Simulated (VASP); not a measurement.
Set up this calculation in VASP 6.6.1, as the native input.

| Quantity | Value |
| --- | --- |
| Task | single point |
| Functional | PBE |
| Potentials or basis | VASP PAW PBE potentials, release 64 (Al, W_sv, O) |
| Cutoff | 520 eV |
| k mesh | 3 × 3 × 2 |
| Occupations | fermi-dirac, width 0.05 eV |
| Spin | no spin polarisation |
| Dipole correction | no |
| Further INCAR settings | ALGO = Normal; EDIFF = 1e-06; NBANDS = 98 |

The structure of Al3W4O16 (a cell with a defect) lies in POSCAR:

```
Al3W4O16
1.0
    4.5459190000      2.8596840000      0.0000000000
    4.5459190000     -2.8596840000      0.0000000000
    0.3638140000      0.0000000000     -9.0975940000
Al W O
3 4 16
Direct
    0.2420609214      0.2567999625      0.2487832497
    0.7447524853      0.7381241306      0.2435695636
    0.2172480235      0.2977471276      0.7464631858
    0.7404299158      0.2406019627     -0.0091790203
    0.2377449183      0.7637834596     -0.0062116423
    0.7361542421      0.2179144645      0.4824029298
    0.3365789058      0.7979005064      0.5560959304
    0.4057717544      0.9093134044      0.3646406951
    0.0846447241      0.5901114120      0.1441567957
    0.5835648150      0.0895903059      0.1547915856
    0.9055974030      0.4032446955      0.3485237965
    0.0927467553      0.0920372364      0.1102787176
    0.9025749869      0.8993382656      0.3913876570
    0.4144414549      0.4229402960      0.3900575251
    0.5799182490      0.6002446208      0.1048672869
    0.3450525192      0.9064173413      0.8312912183
    0.1540532738      0.6185689336      0.6387330540
    0.5524421577      0.1161883618      0.6317096586
    0.9042079212      0.3821502393      0.8605413695
    0.0717261102      0.1520195972      0.6054223787
    0.8699596227      0.8916371927      0.9054559920
    0.3842864399      0.3906759570      0.8948795693
    0.6747491642      0.5780605091      0.6071473403
```

One way to write it, as run:

INCAR

```
  PREC = Accurate
  ENCUT = 520
  EDIFF = 1E-6
  ISMEAR = -1
  SIGMA = 0.05
  LREAL = F
  LASPH = T
  NELM = 120
  ALGO = Normal
  ISIF = 2
  LWAVE = F
  LCHARG = F
  GGA = PE
  NBANDS = 98
  GGA_COMPAT = F
```

KPOINTS

```
regular mesh
0
Gamma
  3 3 2
```

Potentials or basis: VASP PAW PBE potentials, release 64 (Al, W_sv, O).

Command:

```sh
$ cat potpaw_PBE.64/Al/POTCAR potpaw_PBE.64/W_sv/POTCAR potpaw_PBE.64/O/POTCAR > POTCAR
$ mpirun -np 1 vasp_std > vasp.out
```

It gave:

The pressure is 11.1 GPa, the largest force is 0.691 eV/Å and the band gap on the k mesh is zero (an odd number of electrons rules out a gap without spin polarisation).

Caveat: the k points lie up to 0.43 Å⁻¹ apart, too coarse for converged energies and pressures of a metal; spin-orbit coupling is left out, which moves the levels of the heavy elements; an odd number of electrons without spin polarisation forces a metal; a magnetic or distorted state may lie lower.

Wall time 6.3 min on 1 thread of Oxide Virtual Turin-like Processor, on a shared host, peak memory 0.39 GiB.
